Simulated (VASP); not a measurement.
# Zr (P6/mmm) in VASP: relaxation of cell and atoms with PBE

Aim: the relaxation of cell and atoms of Zr with PBE.

Everything below comes from runs of VASP 6.6.1. Logs are shortened: lines on timing, memory, paths and dates and some standing lists are left out, and cuts for length are marked.

## Step 1: The cell of the first run

It takes space group P6/mmm (No. 191, hexagonal). Conventional cell: a = 5.165 Å, b = 5.165 Å, c = 2.744 Å, α = 90.00°, β = 90.00°, γ = 120.00°. Within 3.6 Å of Zr (site symmetry -6m2) lie 5 Zr at 2.74 to 2.98 Å.

This isn't the form of Zr at room conditions, which is hcp.

## Step 2: Relaxation of cell and atoms, PBE

INCAR reads:

```
SYSTEM = Zr
PREC     = Accurate       ! precision mode
ENCUT    = 600            ! plane-wave cutoff, eV
EDIFF    = 1E-7           ! SCF threshold, eV
ISMEAR   = 0              ! smearing method
SIGMA    = 0.1            ! smearing width, eV
LREAL    = .FALSE.        ! projectors in reciprocal space
LASPH    = .TRUE.         ! aspherical terms in the spheres
NELM     = 100            ! most SCF steps
ALGO     = Fast           ! electronic algorithm
ISIF     = 3              ! what is computed and relaxed
LWAVE    = .FALSE.        ! write WAVECAR
LCHARG   = .FALSE.        ! write CHGCAR
GGA      = PE             ! functional
IBRION   = 2              ! ionic algorithm
NSW      = 100            ! ionic steps
EDIFFG   = -0.01          ! ionic threshold
```

KPOINTS reads:

```
regular mesh
0
G
  12 12 20
  0 0 0
```

POSCAR reads:

```
Zr
1.0
    5.1648038211      0.0000000000      0.0000000000
   -2.5824019105      4.4728513146      0.0000000000
    0.0000000000      0.0000000000      2.7442194299
Zr
2
Direct
    0.3333333333      0.6666666667      0.0000000000
    0.6666666667      0.3333333333      0.0000000000
```

Potentials or basis: VASP PAW PBE potentials, release 64 (Zr_sv).

Run with:

```bash
cat potpaw_PBE.64/Zr_sv/POTCAR > POTCAR
mpirun -np 1 vasp_std > vasp.out
```

OUTCAR:

```text
SYSTEM = Zr
   PREC = Accurate
   ENCUT = 600
   EDIFF = 1E-7
   ISMEAR = 0
   LREAL = .FALSE.
   LASPH = .TRUE.
   NELM = 100
   ISIF = 3
   GGA = PE
   IBRION = 2
   NSW = 100
   EDIFFG = -0.01

 ion  position               nearest neighbor table
   1  0.333  0.667  0.000-   2 2.98   2 2.98   2 2.98
   2  0.667  0.333  0.000-   1 2.98   1 2.98   1 2.98

  LATTYP: Found a hexagonal cell.
 ALAT       =     5.1648038211
 C/A-ratio  =     0.5313308162

  Lattice vectors:

 A1 = (   5.1648038211,   0.0000000000,   0.0000000000)
 A2 = (  -2.5824019105,   4.4728513146,   0.0000000000)
 A3 = (   0.0000000000,   0.0000000000,   2.7442194299)

Analysis of symmetry for initial positions (statically):
=====================================================================
 Subroutine PRICEL returns:
 Original cell was already a primitive cell.

 Routine SETGRP: Setting up the symmetry group for a
 hexagonal supercell.

 Subroutine GETGRP returns: Found 24 space group operations
 (whereof 24 operations were pure point group operations)
 out of a pool of 24 trial point group operations.

The static configuration has the point symmetry D_6h.

Analysis of symmetry for dynamics (positions and initial velocities):
=====================================================================
 Subroutine PRICEL returns:
 Original cell was already a primitive cell.

 Routine SETGRP: Setting up the symmetry group for a
 hexagonal supercell.

 Subroutine GETGRP returns: Found 24 space group operations
 (whereof 24 operations were pure point group operations)
 out of a pool of 24 trial point group operations.

The dynamic configuration has the point symmetry D_6h.

 Subroutine INISYM returns: Found 24 space group operations
 (whereof 24 operations are pure point group operations),
 and found     1 'primitive' translations

----------------------------------------------------------------------------------------

                                     Primitive cell

  volume of cell :      63.3953

  direct lattice vectors                    reciprocal lattice vectors
     5.164803821  0.000000000  0.000000000     0.193618196  0.111785518  0.000000000
    -2.582401910  4.472851315  0.000000000     0.000000000  0.223571035  0.000000000
     0.000000000  0.000000000  2.744219430     0.000000000  0.000000000  0.364402347

  length of vectors
     5.164803821  5.164803821  2.744219430     0.223571035  0.223571035  0.364402347

  position of ions in fractional coordinates (direct lattice)
     0.333333333  0.666666667  0.000000000
     0.666666667  0.333333333  0.000000000

  ion indices of the primitive-cell ions
   primitive index   ion index
                 1           1
                 2           2

----------------------------------------------------------------------------------------

 KPOINTS: regular mesh

Automatic generation of k-mesh.
 Grid dimensions read from file:
 generate k-points for:   12   12   20

 Generating k-lattice:

  Cartesian coordinates                     Fractional coordinates (reciprocal lattice)
     0.016134850  0.009315460  0.000000000     0.083333333  0.000000000  0.000000000
     0.000000000  0.018630920  0.000000000     0.000000000  0.083333333  0.000000000
     0.000000000  0.000000000  0.018220117     0.000000000  0.000000000  0.050000000

  Length of vectors
     0.018630920  0.018630920  0.018220117

  Shift w.r.t. Gamma in fractional coordinates (k-lattice)
     0.000000000  0.000000000  0.000000000

 Subroutine IBZKPT returns following result:
 ===========================================

 Found    209 irreducible k-points:

 Following reciprocal coordinates:
            Coordinates               Weight
  0.000000  0.000000  0.000000      1.000000
  0.083333  0.000000  0.000000      6.000000
  0.166667  0.000000  0.000000      6.000000
  0.250000  0.000000  0.000000      6.000000
  0.333333  0.000000  0.000000      6.000000
  0.416667  0.000000  0.000000      6.000000
[... 16 lines left out ...]
  0.250000  0.000000  0.050000     12.000000
  0.333333  0.000000  0.050000     12.000000
 [... further k-points ...]
   k-points           NKPTS =    209   k-points in BZ     NKDIM =    209   number of bands    NBANDS=     16
   number of dos      NEDOS =    301   number of ions     NIONS =      2
   total plane-waves  NPLWV =  42336
   dimension x,y,z NGX =    42 NGY =   42 NGZ =   24
   dimension x,y,z NGXF=    84 NGYF=   84 NGZF=   48
   ions per type =               2
   NGX,Y,Z   is equivalent  to a cutoff of  13.52, 13.52, 14.54 a.u.
   NGXF,Y,Z  is equivalent  to a cutoff of  27.04, 27.04, 29.08 a.u.
 SYSTEM =  Zr
   PREC   = accura    normal or accurate (medium, high low for compatibility)
   ISTART =      0    job   : 0-new  1-cont  2-samecut
   ICHARG =      2    charge: 1-file 2-atom 10-const
   ISPIN  =      1    spin polarized calculation?
   LNONCOLLINEAR =      F non collinear calculations
   LSORBIT =      F    spin-orbit coupling
   LASPH  =      T    aspherical Exc in radial PAW
   ENCUT  =  600.0 eV  44.10 Ry    6.64 a.u.  10.32 10.32  5.48*2*pi/ulx,y,z
   NELM   =    100;   NELMIN=  2; NELMDL= -5     # of ELM steps
   EDIFF  = 0.1E-06   stopping-criterion for ELM
   LREAL  =      F    real-space projection
   EDIFFG = -.1E-01   stopping-criterion for IOM
   NSW    =    100    number of steps for IOM
   IBRION =      2    ionic relax: 0-MD 1-quasi-New 2-CG
   NFREE  =      1    steps in history (QN), initial steepest desc. (CG)
   ISIF   =      3    stress and relaxation
   ISYM   =      2    0-nonsym 1-usesym 2-fastsym
   POTIM  = 0.5000    time-step for ionic-motion
   TEBEG  =    0.0;   TEEND  =   0.0 temperature during run
   PSTRESS=    0.0 pullay stress
   NELECT =      24.0000    total number of electrons
   NUPDOWN=      -1.0000    fix difference up-down
   EMIN   =  10.00;   EMAX   =-10.00  energy-range for DOS
   EFERMI =   0.00;   METHOD = LEGACY
   ISMEAR =     0;   SIGMA  =   0.10  broadening in eV -4-tet -1-fermi 0-gaus
   EFERMI_NEDOS =   21; number of points for ismear=-14 and -15
   IALGO  =     68    algorithm
   IMIX   =      4    mixing-type and parameters
     AMIX     =   0.40;   BMIX     =  1.00
     AMIX_MAG =   1.60;   BMIX_MAG =  1.00
  volume/ion in A,a.u.               =      31.70       213.91
  Fermi-wavevector in a.u.,A,eV,Ry     =   1.184294  2.237991 19.082883  1.402552
  Thomas-Fermi vector in A             =   2.320511
   LORBIT       =      0    0 simple, 1 ext, 2 COOP (PROOUT), +10 PAW based schemes
   GGA     = PE    functional components
   LHFCALC =     F    Hartree Fock is set to
   AEXX    =    0.0000 exact exchange contribution
   IVDW    =     0    specifies the selected vdW correction
   LEPSILON=     F    determine dielectric tensor
   LRPA    =     F    only Hartree local field effects (RPA)
 conjugate gradient relaxation of ions
 non-spin polarized calculation
 RMM-DIIS sequential band-by-band and
 Gauss-broadening in eV      SIGMA  =   0.10
  energy-cutoff  :      600.00
  volume of cell :       63.40
 maximum number of plane-waves:      2153
 NGX is ok and might be reduce to    42

--------------------------------------- Ionic step        1  -------------------------------------------

 number of electron      24.0000000 magnetization

 Free energy of the ion-electron system (eV)
  ---------------------------------------------------
  ext. energy  EPLUGINS =         0.00000000
  ---------------------------------------------------
  free energy    TOTEN  =       -13.96495988 eV

  energy without entropy =      -13.95218832  energy(sigma->0) =      -13.95857410

------------------------ aborting loop because EDIFF is reached ----------------------------------------

  FORCE on cell =-STRESS in cart. coord.  units (eV):
  Direction    XX          YY          ZZ          XY          YZ          ZX
  --------------------------------------------------------------------------------------
  -------------------------------------------------------------------------------------
  Total        0.0189291      0.0189291      0.0445108      0.0000000      0.0000000      0.0000000
  in kB        0.4783912      0.4783912      1.1249126      0.0000000      0.0000000      0.0000000
  external PRESSURE =       0.6938983 kB  Pullay stress =       0.0000000 kB
[... 57 lines left out ...]
  energy  without entropy=      -13.9521136029  energy(sigma->0) =      -13.95854275

--------------------------------------- Ionic step        3  -------------------------------------------

 number of electron      24.0000000 magnetization

 Free energy of the ion-electron system (eV)
  ---------------------------------------------------
  ext. energy  EPLUGINS =         0.00000000
  ---------------------------------------------------
  free energy    TOTEN  =       -13.96498006 eV

  energy without entropy =      -13.95215554  energy(sigma->0) =      -13.95856780

 E-fermi :   5.2949     XC(G=0):  -9.3635

 val. band max:        5.2869711989   @ k =   0.3333   0.2500   0.1500
 cond. band min:       5.3031231099   @ k =   0.0833   0.0000   0.1500
 fundamental gap:      0.0161519110
 Fermi energy:         5.2949190721

 k-point     1 :       0.0000    0.0000    0.0000
  band No.  band energies     occupation
      1     -43.4562      2.00000
      2     -43.2936      2.00000
      3     -21.7786      2.00000
      4     -21.7786      2.00000
      5     -21.1368      2.00000
      6     -21.1368      2.00000
[... 8 lines left out ...]
     15       5.6334      0.00000
     16       9.4345      0.00000
[... 420 lines left out ...]
  band No.  band energies     occupation
      1     -43.4163      2.00000
      2     -43.3225      2.00000
      3     -21.8131      2.00000
      4     -21.6681      2.00000
      5     -21.2414      2.00000
      6     -21.0866      2.00000
[... 8 lines left out ...]
     15       6.7741      0.00000
     16       8.7639      0.00000

 [... further k-points ...]

------------------------ aborting loop because EDIFF is reached ----------------------------------------

  FORCE on cell =-STRESS in cart. coord.  units (eV):
  Direction    XX          YY          ZZ          XY          YZ          ZX
  --------------------------------------------------------------------------------------
  -------------------------------------------------------------------------------------
  Total        0.0015049      0.0015049     -0.0012325      0.0000000      0.0000000      0.0000000
  in kB        0.0379878      0.0379878     -0.0311114      0.0000000      0.0000000      0.0000000
  external PRESSURE =       0.0149547 kB  Pullay stress =       0.0000000 kB
[... 17 lines left out ...]
  FREE ENERGIE OF THE ION-ELECTRON SYSTEM (eV)
  ---------------------------------------------------
  free  energy   TOTEN  =       -13.9649800592 eV

  energy  without entropy=      -13.9521555387  energy(sigma->0) =      -13.95856780

 reached required accuracy - stopping structural energy minimisation
```

Run time: 12 min. Hardware: 1 thread of Intel Xeon Platinum 8488C (Sapphire Rapids), shared host; peak memory 0.37 GiB.

Results:

```
Free energy                           : -13.9650 eV
Relaxed volume                        : 31.74 Å³/atom
Relaxed cell                          : a = 5.166 Å, b = 5.166 Å, c = 2.746 Å, α = 90.00°, β = 90.00°, γ = 120.00°
Space group after relaxing (to 0.1 Å) : P6/mmm (No. 191)
Energy gained by relaxing             : 0.0 meV/atom
Ionic steps                           : 3
Pressure after relaxing               : 0.0 GPa
Band gap on the k mesh                : zero (bands 12 and 13 overlap by 1.48 eV)
```

Final structure:
```yaml
crystal:
  lattice:
    - [5.16623, 0.00000, 0.00000]
    - [-2.58312, 4.47409, 0.00000]
    - [0.00000, 0.00000, 2.74601]
  atoms:
    - { symbol: Zr, position: [0.33333, 0.66667, 0.00000] }
    - { symbol: Zr, position: [0.66667, 0.33333, 0.00000] }
```

Levels at points of the mesh, in eV from the Fermi level:
```
           k point  band 10  band 11  band 12  band 13  band 14  band 15
(0.00, 0.00, 0.00)    -1.52    -0.94     0.07     0.07     0.34     0.34
(0.50, 0.00, 0.00)    -1.81    -1.38    -0.90    -0.52    -0.30     2.30
(0.00, 0.00, 0.50)    -1.74    -0.50     0.77     0.77     1.75     1.93
(0.50, 0.00, 0.50)    -1.82    -0.27     0.36     0.77     0.85     1.52
```
